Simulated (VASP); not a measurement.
Runs of VASP 6.6.1 on PbSe. The structure is that of space group Fm-3m (No. 225), or close to it. The cells are those of the table. 

| cell | k mesh | smearing | gap on the mesh (eV) | pressure (GPa) |
| --- | --- | --- | --- | --- |
| a = 4.157 Å, angles 60.0°, 2 atoms | 10 × 10 × 10 | gaussian 0.01 eV | 0.19 | 8.6 |
| a = 4.423 Å, angles 60.0°, 2 atoms | 10 × 10 × 10 | gaussian 0.01 eV | 0.49 | -2.5 |
| a = 4.203 Å, angles 60.0°, 2 atoms | 10 × 10 × 10 | gaussian 0.01 eV | 0.04 | 5.9 |
| a = 4.328 Å, angles 60.0°, 2 atoms | 6 × 6 × 6 | gaussian 0.1 eV | (c) | 0.3 |
| a = 4.380 Å, angles 60.0°, 2 atoms | 10 × 10 × 10 | gaussian 0.01 eV | (a) | (b) |
| a = 4.478 Å, angles 60.0°, 2 atoms | 10 × 10 × 10 | gaussian 0.01 eV | 0.58 | -2.5 |

Alike in all rows: task single point; level PBE+D3(BJ); potentials or basis VASP PAW PBE potentials, release 64 (Pb_d, Se); no spin polarisation.

Problem. Estimate the missing entries.

Solution. (a) 0.41; (b) -1.4; (c) 0.29.

Caveats: spin-orbit coupling is left out, which moves the levels of the heavy elements; the cell stands under pressure (at least some runs).

A k mesh can miss the band edges, and the runs leave out spin-orbit coupling on Pb, Se.

Run times: 6 timed runs behind this (PBE+D3(BJ) single point; inputs of 2 atoms) needed 11 to 50 s of wall time each (median 28 s), on one MPI rank of Intel Xeon (Emerald Rapids) or Intel Xeon 8481C. Launch command: `mpirun -np 1 vasp_std > vasp.out`. The hosts were shared with other jobs, which can slow a run.
